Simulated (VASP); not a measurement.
# Ir (Fm-3m) in VASP: relaxation of cell and atoms with PBE

Aim: the relaxation of cell and atoms of Ir with PBE.

Program: VASP 6.6.1. These are calculated values, not measurements. Logs are shortened: lines on timing, memory, paths and dates and some standing lists are left out, and cuts for length are marked.

### Step 1. The cell of the first run

It takes space group Fm-3m (No. 225, cubic). Conventional cell: a = 3.854 Å, b = 3.854 Å, c = 3.854 Å, α = 90.00°, β = 90.00°, γ = 90.00°. Within 3.6 Å of Ir (site symmetry m-3m) lie 12 Ir at 2.73 Å.

### Step 2. Relaxation of cell and atoms, PBE

File INCAR:

```
SYSTEM = Ir
PREC = Accurate
ENCUT = 500
EDIFF = 1E-7
ISMEAR = 1
SIGMA = 0.1
LREAL = .False.
LASPH = .True.
NELM = 120
ALGO = Normal
ISIF = 3
LWAVE = .False.
LCHARG = .False.
GGA = PE
IBRION = 2
NSW = 80
EDIFFG = -0.005
GGA_COMPAT = .False.
NELMIN = 4
```

File KPOINTS:

```
regular mesh
0
Gamma
  17 17 17
  0 0 0
```

File POSCAR:

```
Ir
1.0
    0.0000000000      1.9269647000      1.9269647000
    1.9269647000      0.0000000000      1.9269647000
    1.9269647000      1.9269647000      0.0000000000
Ir
1
Direct
    0.0000000000      0.0000000000      0.0000000000
```

Potentials or basis: VASP PAW PBE potentials, release 64 (Ir).

Started as:

```sh
> cat potpaw_PBE.64/Ir/POTCAR > POTCAR
> mpirun -np 1 vasp_std > vasp.out
```

OUTCAR:

```text
SYSTEM = Ir
   PREC = Accurate
   ENCUT = 500
   EDIFF = 1E-7
   ISMEAR = 1
   LREAL = .False.
   LASPH = .True.
   NELM = 120
   ISIF = 3
   GGA = PE
   IBRION = 2
   NSW = 80
   EDIFFG = -0.005
   NELMIN = 4

 ion  position               nearest neighbor table
   1  0.000  0.000  0.000-

  LATTYP: Found a face centered cubic cell.
 ALAT       =     3.8539294000

  Lattice vectors:

 A1 = (   0.0000000000,   1.9269647000,   1.9269647000)
 A2 = (   1.9269647000,   0.0000000000,   1.9269647000)
 A3 = (   1.9269647000,   1.9269647000,   0.0000000000)

Analysis of symmetry for initial positions (statically):
=====================================================================
 Subroutine PRICEL returns:
 Original cell was already a primitive cell.

 Routine SETGRP: Setting up the symmetry group for a
 face centered cubic supercell.

 Subroutine GETGRP returns: Found 48 space group operations
 (whereof 48 operations were pure point group operations)
 out of a pool of 48 trial point group operations.

The static configuration has the point symmetry O_h .

Analysis of symmetry for dynamics (positions and initial velocities):
=====================================================================
 Subroutine PRICEL returns:
 Original cell was already a primitive cell.

 Routine SETGRP: Setting up the symmetry group for a
 face centered cubic supercell.

 Subroutine GETGRP returns: Found 48 space group operations
 (whereof 48 operations were pure point group operations)
 out of a pool of 48 trial point group operations.

The dynamic configuration has the point symmetry O_h .

 Subroutine INISYM returns: Found 48 space group operations
 (whereof 48 operations are pure point group operations),
 and found     1 'primitive' translations

----------------------------------------------------------------------------------------

                                     Primitive cell

  volume of cell :      14.3104

  direct lattice vectors                    reciprocal lattice vectors
     0.000000000  1.926964700  1.926964700    -0.259475433  0.259475433  0.259475433
     1.926964700  0.000000000  1.926964700     0.259475433 -0.259475433  0.259475433
     1.926964700  1.926964700  0.000000000     0.259475433  0.259475433 -0.259475433

  length of vectors
     2.725139613  2.725139613  2.725139613     0.449424633  0.449424633  0.449424633

  position of ions in fractional coordinates (direct lattice)
     0.000000000  0.000000000  0.000000000

  ion indices of the primitive-cell ions
   primitive index   ion index
                 1           1

[... 59 lines left out ...]
   NGX,Y,Z   is equivalent  to a cutoff of  12.20, 12.20, 12.20 a.u.
   NGXF,Y,Z  is equivalent  to a cutoff of  24.40, 24.40, 24.40 a.u.
 SYSTEM =  Ir
   PREC   = accura    normal or accurate (medium, high low for compatibility)
   ISTART =      0    job   : 0-new  1-cont  2-samecut
   ICHARG =      2    charge: 1-file 2-atom 10-const
   ISPIN  =      1    spin polarized calculation?
   LNONCOLLINEAR =      F non collinear calculations
   LSORBIT =      F    spin-orbit coupling
   LASPH  =      T    aspherical Exc in radial PAW
   ENCUT  =  500.0 eV  36.75 Ry    6.06 a.u.   4.97  4.97  4.97*2*pi/ulx,y,z
   NELM   =    120;   NELMIN=  4; NELMDL= -5     # of ELM steps
   EDIFF  = 0.1E-06   stopping-criterion for ELM
   LREAL  =      F    real-space projection
   EDIFFG = -.5E-02   stopping-criterion for IOM
   NSW    =     80    number of steps for IOM
   IBRION =      2    ionic relax: 0-MD 1-quasi-New 2-CG
   NFREE  =      1    steps in history (QN), initial steepest desc. (CG)
   ISIF   =      3    stress and relaxation
   ISYM   =      2    0-nonsym 1-usesym 2-fastsym
   POTIM  = 0.5000    time-step for ionic-motion
   TEBEG  =    0.0;   TEEND  =   0.0 temperature during run
   PSTRESS=    0.0 pullay stress
   NELECT =       9.0000    total number of electrons
   NUPDOWN=      -1.0000    fix difference up-down
   EMIN   =  10.00;   EMAX   =-10.00  energy-range for DOS
   EFERMI =   0.00;   METHOD = LEGACY
   ISMEAR =     1;   SIGMA  =   0.10  broadening in eV -4-tet -1-fermi 0-gaus
   EFERMI_NEDOS =   21; number of points for ismear=-14 and -15
   IALGO  =     38    algorithm
   IMIX   =      4    mixing-type and parameters
     AMIX     =   0.40;   BMIX     =  1.00
     AMIX_MAG =   1.60;   BMIX_MAG =  1.00
  volume/ion in A,a.u.               =      14.31        96.57
  Fermi-wavevector in a.u.,A,eV,Ry     =   1.402615  2.650559 26.767146  1.967330
  Thomas-Fermi vector in A             =   2.525359
   LORBIT       =      0    0 simple, 1 ext, 2 COOP (PROOUT), +10 PAW based schemes
   GGA     = PE    functional components
   LHFCALC =     F    Hartree Fock is set to
   AEXX    =    0.0000 exact exchange contribution
   IVDW    =     0    specifies the selected vdW correction
   LEPSILON=     F    determine dielectric tensor
   LRPA    =     F    only Hartree local field effects (RPA)
 conjugate gradient relaxation of ions
 non-spin polarized calculation
 Methfessel and Paxton  Order N= 1 SIGMA  =   0.10
  energy-cutoff  :      500.00
  volume of cell :       14.31
 maximum number of plane-waves:       374
   NGX =  9   NGY =  9   NGZ =  9

--------------------------------------- Ionic step        1  -------------------------------------------

 number of electron       9.0000000 magnetization

 Free energy of the ion-electron system (eV)
  ---------------------------------------------------
  ext. energy  EPLUGINS =         0.00000000
  ---------------------------------------------------
  free energy    TOTEN  =        -8.84713747 eV

  energy without entropy =       -8.84687993  energy(sigma->0) =       -8.84705162

 E-fermi :  10.0831     XC(G=0): -13.9208

 val. band max:       10.0786301059   @ k =   0.2941   0.1765   0.0000
 cond. band min:      10.1452028303   @ k =   0.2941   0.2353   0.0000
 fundamental gap:      0.0665727244
 Fermi energy:        10.0830903316

 k-point     1 :       0.0000    0.0000    0.0000
  band No.  band energies     occupation
      1      -0.7878      2.00000
      2       6.3874      2.00000
      3       6.3874      2.00000
      4       6.3874      2.00000
      5       9.0260      2.00000
      6       9.0260      2.00000
      7      24.5576      0.00000
      8      30.0739      0.00000
[... 357 lines left out ...]
--------------------------------------- Ionic step        4  -------------------------------------------

 number of electron       9.0000000 magnetization

 Free energy of the ion-electron system (eV)
  ---------------------------------------------------
  ext. energy  EPLUGINS =         0.00000000
  ---------------------------------------------------
  free energy    TOTEN  =        -8.85028045 eV

  energy without entropy =       -8.85000635  energy(sigma->0) =       -8.85018908

 E-fermi :   9.8463     XC(G=0): -13.8375

 val. band max:        9.8388101970   @ k =   0.2941   0.1765   0.0000
 cond. band min:       9.9035081052   @ k =   0.2941   0.2353   0.0000
 fundamental gap:      0.0646979083
 Fermi energy:         9.8462924575

 k-point     1 :       0.0000    0.0000    0.0000
  band No.  band energies     occupation
      1      -0.8775      2.00000
      2       6.2292      2.00000
      3       6.2292      2.00000
      4       6.2292      2.00000
      5       8.8092      2.00000
      6       8.8092      2.00000
      7      24.3440      0.00000
      8      29.7771      0.00000
[... 281 lines left out ...]
  FREE ENERGIE OF THE ION-ELECTRON SYSTEM (eV)
  ---------------------------------------------------
  free  energy   TOTEN  =        -8.8502804479 eV

  energy  without entropy=       -8.8500063481  energy(sigma->0) =       -8.85018908

 reached required accuracy - stopping structural energy minimisation
```

OSZICAR:

```text
N       E                     dE             d eps       ncg     rms          rms(c)
DAV:   1     0.416137589129E+02    0.41614E+02   -0.44169E+03  2712   0.989E+02
DAV:   2    -0.877642305524E+01   -0.50390E+02   -0.48704E+02  2648   0.204E+02
[... 29 lines left out ...]
   3 F= -.88502787E+01 E0= -.88501872E+01  d E =-.314120E-02
       N       E                     dE             d eps       ncg     rms          rms(c)
DAV:   1    -0.885028414450E+01   -0.55437E-05   -0.15768E-04  2824   0.207E-01    0.177E-02
DAV:   2    -0.885028050632E+01    0.36382E-05   -0.10029E-05  2896   0.436E-02    0.630E-03
DAV:   3    -0.885028031582E+01    0.19050E-06   -0.17667E-06  3256   0.166E-02    0.223E-03
DAV:   4    -0.885028044932E+01   -0.13349E-06   -0.41361E-08  1416   0.233E-03    0.145E-04
DAV:   5    -0.885028044786E+01    0.14541E-08   -0.26490E-09  1384   0.634E-04
   4 F= -.88502804E+01 E0= -.88501891E+01  d E =-.314298E-02
```

It took 38 s on 1 thread of Intel Xeon 8481C, shared host; peak memory 0.15 GiB.

Results:

```yaml
Free_energy: -8.8503 eV
Relaxed_volume: 14.51 Å³/atom
Relaxed_cell: a = 2.738 Å, b = 2.738 Å, c = 2.738 Å, α = 60.00°, β = 60.00°, γ = 60.00°
Space_group_after_relaxing_to_0.1_Å: Fm-3m (No. 225)
Energy_gained_by_relaxing: 3.1 meV/atom
Ionic_steps: 4
Pressure_after_relaxing: 0.0 GPa
Band_gap_on_the_k_mesh: zero (an odd number of electrons rules out a gap without spin polarisation)
```

Step by step:
```csv
step,energy change (eV),largest force (eV/Å),pressure (GPa),volume (Å³)
1,0.0000,0.0000,5.10,14.31
2,0.0362,0.0000,-15.68,15.27
3,-0.0031,0.0000,-0.09,14.52
4,-0.0031,0.0000,0.00,14.51
```

Final structure:
```
CELL_PARAMETERS angstrom
0.00000 1.93599 1.93599
1.93599 0.00000 1.93599
1.93599 1.93599 0.00000
ATOMIC_POSITIONS crystal
Ir 0.00000 0.00000 0.00000
```

Caveat: spin-orbit coupling is left out, which moves the levels of the heavy elements.

The gap in the log of VASP goes by the Fermi energy; the results here count the filled bands.